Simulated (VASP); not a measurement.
# Y (P6_3/mmc) in VASP: single point with r2SCAN

Aim: the single point of Y with r2SCAN.

Program: VASP 6.6.1. These are calculated values, not measurements. Logs are shortened: lines on timing, memory, paths and dates and some standing lists are left out, and cuts for length are marked.

## 1. The cell of the first run

The structure is hexagonal, space group P6_3/mmc (No. 194). Conventional cell: a = 3.669 Å, b = 3.669 Å, c = 5.675 Å, α = 90.00°, β = 90.00°, γ = 120.00°. Within 4.7 Å of Y (site symmetry -6m2) lie 12 Y at 3.54 to 3.67 Å.

## 2. Single point, r2SCAN

Input file POSCAR:

```
Y
1.0
    3.6694956086      0.0000000000      0.0000000000
   -1.8347478043      3.1778764161      0.0000000000
    0.0000000000      0.0000000000      5.6750682831
Y
2
Direct
    0.3333333333      0.6666666667      0.2500000000
    0.6666666667      0.3333333333      0.7500000000
```

Input file INCAR.step1:

```
PREC = Accurate ; ENCUT = 520
ISMEAR = 0 ; SIGMA = 0.05
LREAL = F ; LASPH = T
NELM = 60 ; NBANDS = 18
GGA = PE ; ALGO = Normal
EDIFF = 1E-4 ; LWAVE = T
LCHARG = F
```

Input file INCAR.step2:

```
PREC = Accurate ; ENCUT = 520
EDIFF = 1E-6 ; ISMEAR = 0
SIGMA = 0.05 ; LREAL = F
LASPH = T ; NELM = 60
ALGO = Normal ; ISIF = 2
LWAVE = F ; LCHARG = F
METAGGA = R2SCAN ; LMIXTAU = T
NBANDS = 18 ; ISTART = 1
```

Input file KPOINTS:

```
regular mesh
0
Gamma
  14 14 8
```

Potentials or basis: VASP PAW PBE potentials, release 64 (Y_sv).

On the command line:

```sh
cat potpaw_PBE.64/Y_sv/POTCAR > POTCAR
cp INCAR.step1 INCAR
mpirun -np 1 vasp_std > vasp.out
cp INCAR.step2 INCAR
mpirun -np 1 vasp_std > vasp.out
```

OUTCAR:

```text
PREC = Accurate
   ENCUT = 520
   EDIFF = 1E-6
   ISMEAR = 0
   LREAL = F
   LASPH = T
   NELM = 60
   ISIF = 2
   METAGGA = R2SCAN
   ISTART = 1

 ion  position               nearest neighbor table
   1  0.333  0.667  0.250-   2 3.54   2 3.54   2 3.54   2 3.54   2 3.54   2 3.54
   2  0.667  0.333  0.750-   1 3.54   1 3.54   1 3.54   1 3.54   1 3.54   1 3.54

  LATTYP: Found a hexagonal cell.
 ALAT       =     3.6694956086
 C/A-ratio  =     1.5465526842

  Lattice vectors:

 A1 = (   3.6694956086,   0.0000000000,   0.0000000000)
 A2 = (  -1.8347478043,   3.1778764161,   0.0000000000)
 A3 = (   0.0000000000,   0.0000000000,   5.6750682831)

Analysis of symmetry for initial positions (statically):
=====================================================================
 Subroutine PRICEL returns:
 Original cell was already a primitive cell.

 Routine SETGRP: Setting up the symmetry group for a
 hexagonal supercell.

 Subroutine GETGRP returns: Found 24 space group operations
 (whereof 12 operations were pure point group operations)
 out of a pool of 24 trial point group operations.

The static configuration has the point symmetry D_3d.
 The point group associated with its full space group is D_6h.

Analysis of symmetry for dynamics (positions and initial velocities):
=====================================================================
 Subroutine PRICEL returns:
 Original cell was already a primitive cell.

 Routine SETGRP: Setting up the symmetry group for a
 hexagonal supercell.

 Subroutine GETGRP returns: Found 24 space group operations
 (whereof 12 operations were pure point group operations)
 out of a pool of 24 trial point group operations.

The dynamic configuration has the point symmetry D_3d.
 The point group associated with its full space group is D_6h.

 Subroutine INISYM returns: Found 24 space group operations
 (whereof 12 operations are pure point group operations),
 and found     1 'primitive' translations

----------------------------------------------------------------------------------------

                                     Primitive cell

  volume of cell :      66.1781

  direct lattice vectors                    reciprocal lattice vectors
     3.669495609  0.000000000  0.000000000     0.272517018  0.157337774  0.000000000
    -1.834747804  3.177876416  0.000000000     0.000000000  0.314675547  0.000000000
     0.000000000  0.000000000  5.675068283     0.000000000  0.000000000  0.176209334

  length of vectors
     3.669495609  3.669495609  5.675068283     0.314675547  0.314675547  0.176209334

  position of ions in fractional coordinates (direct lattice)
     0.333333333  0.666666667  0.250000000
     0.666666667  0.333333333  0.750000000

  ion indices of the primitive-cell ions
   primitive index   ion index
                 1           1
                 2           2

----------------------------------------------------------------------------------------

 KPOINTS: regular mesh

Automatic generation of k-mesh.
 Grid dimensions read from file:
 generate k-points for:   14   14    8

 Generating k-lattice:

  Cartesian coordinates                     Fractional coordinates (reciprocal lattice)
     0.019465501  0.011238412  0.000000000     0.071428571  0.000000000  0.000000000
     0.000000000  0.022476825  0.000000000     0.000000000  0.071428571  0.000000000
     0.000000000  0.000000000  0.022026167     0.000000000  0.000000000  0.125000000

  Length of vectors
     0.022476825  0.022476825  0.022026167

  Shift w.r.t. Gamma in fractional coordinates (k-lattice)
     0.000000000  0.000000000  0.000000000

 Subroutine IBZKPT returns following result:
 ===========================================

 Found    120 irreducible k-points:

 Following reciprocal coordinates:
            Coordinates               Weight
  0.000000  0.000000  0.000000      1.000000
  0.071429 -0.000000  0.000000      6.000000
  0.142857 -0.000000  0.000000      6.000000
  0.214286 -0.000000  0.000000      6.000000
  0.285714  0.000000  0.000000      6.000000
  0.357143  0.000000  0.000000      6.000000
[... 16 lines left out ...]
  0.285714  0.285714  0.000000      6.000000
  0.357143  0.285714  0.000000      6.000000
 [... further k-points ...]
   k-points           NKPTS =    120   k-points in BZ     NKDIM =    120   number of bands    NBANDS=     18
   number of dos      NEDOS =    301   number of ions     NIONS =      2
   total plane-waves  NPLWV =  32928
   dimension x,y,z NGX =    28 NGY =   28 NGZ =   42
   dimension x,y,z NGXF=    56 NGYF=   56 NGZF=   84
   ions per type =               2
   NGX,Y,Z   is equivalent  to a cutoff of  12.69, 12.69, 12.30 a.u.
   NGXF,Y,Z  is equivalent  to a cutoff of  25.37, 25.37, 24.61 a.u.
 SYSTEM =  unknown system
   PREC   = accura    normal or accurate (medium, high low for compatibility)
   ISTART =      1    job   : 0-new  1-cont  2-samecut
   ICHARG =      0    charge: 1-file 2-atom 10-const
   ISPIN  =      1    spin polarized calculation?
   LNONCOLLINEAR =      F non collinear calculations
   LSORBIT =      F    spin-orbit coupling
   LASPH  =      T    aspherical Exc in radial PAW
   ENCUT  =  520.0 eV  38.22 Ry    6.18 a.u.   6.82  6.82 10.55*2*pi/ulx,y,z
   NELM   =     60;   NELMIN=  2; NELMDL=  0     # of ELM steps
   EDIFF  = 0.1E-05   stopping-criterion for ELM
   LREAL  =      F    real-space projection
   EDIFFG = 0.1E-04   stopping-criterion for IOM
   NSW    =      0    number of steps for IOM
   IBRION =     -1    ionic relax: 0-MD 1-quasi-New 2-CG
   NFREE  =      0    steps in history (QN), initial steepest desc. (CG)
   ISIF   =      2    stress and relaxation
   ISYM   =      2    0-nonsym 1-usesym 2-fastsym
   POTIM  = 0.5000    time-step for ionic-motion
   TEBEG  =    0.0;   TEEND  =   0.0 temperature during run
   PSTRESS=    0.0 pullay stress
   NELECT =      22.0000    total number of electrons
   NUPDOWN=      -1.0000    fix difference up-down
   EMIN   =  10.00;   EMAX   =-10.00  energy-range for DOS
   EFERMI =   0.00;   METHOD = LEGACY
   ISMEAR =     0;   SIGMA  =   0.05  broadening in eV -4-tet -1-fermi 0-gaus
   EFERMI_NEDOS =   21; number of points for ismear=-14 and -15
   IALGO  =     38    algorithm
   IMIX   =      4    mixing-type and parameters
     AMIX     =   0.40;   BMIX     =  1.00
     AMIX_MAG =   1.60;   BMIX_MAG =  1.00
  volume/ion in A,a.u.               =      33.09       223.30
  Fermi-wavevector in a.u.,A,eV,Ry     =   1.134081  2.143103 17.499006  1.286141
  Thomas-Fermi vector in A             =   2.270785
   LORBIT       =      0    0 simple, 1 ext, 2 COOP (PROOUT), +10 PAW based schemes
   METAGGA = R2SCAN    functional components
   LHFCALC =     F    Hartree Fock is set to
   AEXX    =    0.0000 exact exchange contribution
   IVDW    =     0    specifies the selected vdW correction
   LEPSILON=     F    determine dielectric tensor
   LRPA    =     F    only Hartree local field effects (RPA)
 non-spin polarized calculation
 Gauss-broadening in eV      SIGMA  =   0.05
  energy-cutoff  :      520.00
  volume of cell :       66.18
 maximum number of plane-waves:      1808
 NGX is ok and might be reduce to    28

 number of electron      22.0000000 magnetization

 Free energy of the ion-electron system (eV)
  ---------------------------------------------------
  ext. energy  EPLUGINS =         0.00000000
  ---------------------------------------------------
  free energy    TOTEN  =       -40.54505937 eV

  energy without entropy =      -40.54190849  energy(sigma->0) =      -40.54348393

 E-fermi :   2.9917     XC(G=0): -10.0384

 val. band max:        2.9871530291   @ k =   0.2143   0.1429   0.3750
 cond. band min:       2.9956394187   @ k =   0.2857   0.0000   0.3750
 fundamental gap:      0.0084863896
 Fermi energy:         2.9917126910

 k-point     1 :       0.0000    0.0000    0.0000
  band No.  band energies     occupation
      1     -41.1986      2.00000
      2     -41.1171      2.00000
      3     -20.8430      2.00000
      4     -20.3448      2.00000
      5     -20.3448      2.00000
      6     -20.2492      2.00000
[... 10 lines left out ...]
     17       6.0385      0.00000
     18       6.0385      0.00000

 k-point     2 :       0.0714   -0.0000    0.0000
  band No.  band energies     occupation
      1     -41.1960      2.00000
      2     -41.1163      2.00000
      3     -20.8335      2.00000
      4     -20.3629      2.00000
      5     -20.3512      2.00000
      6     -20.2683      2.00000
[... 10 lines left out ...]
     17       5.8810      0.00000
     18       5.9256      0.00000

 k-point     3 :       0.1429   -0.0000    0.0000
  band No.  band energies     occupation
      1     -41.1885      2.00000
      2     -41.1141      2.00000
      3     -20.8061      2.00000
      4     -20.4138      2.00000
      5     -20.3687      2.00000
      6     -20.3210      2.00000
[... 10 lines left out ...]
     17       5.9625      0.00000
     18       6.0249      0.00000

 k-point     4 :       0.2143   -0.0000    0.0000
  band No.  band energies     occupation
      1     -41.1773      2.00000
      2     -41.1114      2.00000
      3     -20.7636      2.00000
      4     -20.4880      2.00000
      5     -20.3946      2.00000
      6     -20.3929      2.00000
[... 10 lines left out ...]
     17       6.3598      0.00000
     18       6.4750      0.00000

 k-point     5 :       0.2857    0.0000    0.0000
  band No.  band energies     occupation
      1     -41.1641      2.00000
      2     -41.1091      2.00000
      3     -20.7104      2.00000
      4     -20.5709      2.00000
      5     -20.4732      2.00000
      6     -20.4187      2.00000
[... 10 lines left out ...]
     17       6.8522      0.00000
     18       7.0532      0.00000

 k-point     6 :       0.3571    0.0000    0.0000
  band No.  band energies     occupation
      1     -41.1510      2.00000
      2     -41.1082      2.00000
      3     -20.6534      2.00000
      4     -20.6458      2.00000
      5     -20.5415      2.00000
      6     -20.4413      2.00000
[... 10 lines left out ...]
     17       7.4662      0.00000
     18       7.6883      0.00000

 k-point     7 :       0.4286   -0.0000    0.0000
  band No.  band energies     occupation
      1     -41.1406      2.00000
      2     -41.1088      2.00000
      3     -20.6976      2.00000
      4     -20.6035      2.00000
      5     -20.5876      2.00000
      6     -20.4566      2.00000
[... 10 lines left out ...]
     17       8.2336      0.00000
     18       8.2964      0.00000

 k-point     8 :       0.5000    0.0000    0.0000
  band No.  band energies     occupation
      1     -41.1363      2.00000
      2     -41.1096      2.00000
      3     -20.7161      2.00000
      4     -20.6039      2.00000
      5     -20.5814      2.00000
      6     -20.4620      2.00000
[... 10 lines left out ...]
     17       8.7011      0.00000
     18       8.9074      0.00000
[... 229 lines left out ...]
     17       8.3305      0.00000
     18       8.7120      0.00000

 k-point    20 :       0.2143    0.2143    0.0000
  band No.  band energies     occupation
      1     -41.1473      2.00000
      2     -41.1082      2.00000
      3     -20.6369      2.00000
      4     -20.6013      2.00000
      5     -20.5778      2.00000
      6     -20.4414      2.00000
[... 10 lines left out ...]
     17       7.4871      0.00000
     18       8.2464      0.00000

 k-point    21 :       0.2857    0.2143    0.0000
  band No.  band energies     occupation
      1     -41.1365      2.00000
      2     -41.1095      2.00000
      3     -20.6460      2.00000
      4     -20.5845      2.00000
      5     -20.5835      2.00000
      6     -20.4829      2.00000
[... 10 lines left out ...]
     17       7.9567      0.00000
     18       8.5944      0.00000

 k-point    22 :       0.3571    0.2143    0.0000
  band No.  band energies     occupation
      1     -41.1288      2.00000
      2     -41.1119      2.00000
      3     -20.6713      2.00000
      4     -20.5720      2.00000
      5     -20.5407      2.00000
      6     -20.5222      2.00000
[... 10 lines left out ...]
     17       8.2343      0.00000
     18       8.5904      0.00000

 k-point    23 :       0.2857    0.2857    0.0000
  band No.  band energies     occupation
      1     -41.1274      2.00000
      2     -41.1125      2.00000
      3     -20.6531      2.00000
      4     -20.5800      2.00000
      5     -20.5330      2.00000
      6     -20.5181      2.00000
[... 10 lines left out ...]
     17       8.1301      0.00000
     18       8.5422      0.00000

 k-point    24 :       0.3571    0.2857    0.0000
  band No.  band energies     occupation
      1     -41.1222      2.00000
      2     -41.1155      2.00000
      3     -20.6558      2.00000
      4     -20.5547      2.00000
      5     -20.5524      2.00000
      6     -20.4995      2.00000
[... 10 lines left out ...]
     17       8.1775      0.00000
     18       8.4956      0.00000

 [... further k-points ...]

------------------------ aborting loop because EDIFF is reached ----------------------------------------

  FORCE on cell =-STRESS in cart. coord.  units (eV):
  Direction    XX          YY          ZZ          XY          YZ          ZX
  --------------------------------------------------------------------------------------
  -------------------------------------------------------------------------------------
  Total        0.1848151      0.1848151      0.1846938      0.0000000      0.0000000     -0.0000000
  in kB        4.4743879      4.4743879      4.4714499      0.0000000      0.0000000     -0.0000000
  external PRESSURE =       4.4734085 kB  Pullay stress =       0.0000000 kB

 VOLUME and BASIS-vectors are now :
 -----------------------------------------------------------------------------
  energy-cutoff  :      520.00
  volume of cell :       66.18
      direct lattice vectors                 reciprocal lattice vectors
     3.669495609  0.000000000  0.000000000     0.272517018  0.157337774  0.000000000
    -1.834747804  3.177876416  0.000000000     0.000000000  0.314675547  0.000000000
     0.000000000  0.000000000  5.675068283     0.000000000  0.000000000  0.176209334

 POSITION                                       TOTAL-FORCE (eV/Angst)
 -----------------------------------------------------------------------------------
     -0.00000      2.11858      1.41877        -0.000000     -0.000000      0.000000
      1.83475      1.05929      4.25630         0.000000      0.000000      0.000000
 -----------------------------------------------------------------------------------
    total drift:                                0.000000     -0.000000      0.000000

  FREE ENERGIE OF THE ION-ELECTRON SYSTEM (eV)
  ---------------------------------------------------
  free  energy   TOTEN  =       -40.5450593737 eV

  energy  without entropy=      -40.5419084891  energy(sigma->0) =      -40.54348393
```

It took 5.3 min on 1 thread of AMD EPYC 9R45 (Zen 5), shared host; peak memory 0.25 GiB.

Results:

```
Free energy            : -40.5451 eV
Pressure               : 0.4 GPa
Band gap on the k mesh : zero (bands 11 and 12 overlap by 1.70 eV)
```

Levels at points of the mesh, in eV from the Fermi level:
```
           k point  band 7  band 8  band 9  band 10  band 11  band 12  band 13  band 14  band 15  band 16
(0.00, 0.00, 0.00)  -23.24  -23.21   -4.90    -1.85     0.83     1.96     1.96     2.43     2.65     2.65
(0.50, 0.00, 0.00)  -23.37  -23.29   -1.72    -1.19    -0.79    -0.26     1.57     1.65     2.32     5.34
(0.00, 0.00, 0.50)  -23.29  -23.29   -3.38    -3.38     1.12     1.12     1.88     1.88     1.88     1.88
(0.50, 0.00, 0.50)  -23.36  -23.36   -1.66    -1.66     0.12     0.12     1.39     1.39     3.00     3.00
```

Caveat: the PAW data sets were made with another functional, which shifts forces and pressure a little.
